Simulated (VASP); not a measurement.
Write the native input for VASP 6.6.1 that does the following.

```yaml
Task: electric field gradients
Functional: PBE
Potentials_or_basis: VASP PAW PBE potentials, release 64 (Ti_sv, Si)
Cutoff: 400 eV
k_mesh: 12 × 12 × 12
Occupations: fermi-dirac, width 0.05 eV
Spin: no spin polarisation
Dipole_correction: no
Further_INCAR_settings: ALGO = Normal; EDIFF = 1e-08; NBANDS = 15
```

The structure of TiSi (zincblende type) lies in POSCAR:

```
TiSi
1.0
    0.0000000000      2.8954153913      2.8954153913
    2.8954153913      0.0000000000      2.8954153913
    2.8954153913      2.8954153913      0.0000000000
Ti Si
1 1
Direct
    0.0000000000      0.0000000000      0.0000000000
    0.2500000000      0.2500000000      0.2500000000
```

One way to write it, as run:

INCAR

```
SYSTEM = TiSi
ALGO = Normal
EDIFF = 1E-8
ENCUT = 400
GGA = PE
GGA_COMPAT = .False.
ISIF = 2
ISMEAR = -1
LASPH = .True.
LCHARG = .False.
LEFG = .True.
LREAL = .False.
LWAVE = .False.
NBANDS = 15
NELM = 120
PREC = Accurate
SIGMA = 0.05
```

KPOINTS

```
k-points
0
Gamma
  12 12 12
  0 0 0
```

Potentials or basis: VASP PAW PBE potentials, release 64 (Ti_sv, Si).

Launch:

```console
$ cat potpaw_PBE.64/Ti_sv/POTCAR potpaw_PBE.64/Si/POTCAR > POTCAR
$ mpirun -np 1 vasp_std > vasp.out
```

Results of the run:

| Quantity | Value |
| --- | --- |
| Pressure | -0.2 GPa |
| Band gap on the k mesh | 0.16 eV |
| Largest electric field gradient by atom | under 0.05 V/Å² on every atom |

Run time: 51 s on 1 thread of Intel Xeon 8481C (shared host), peak memory 0.18 GiB.
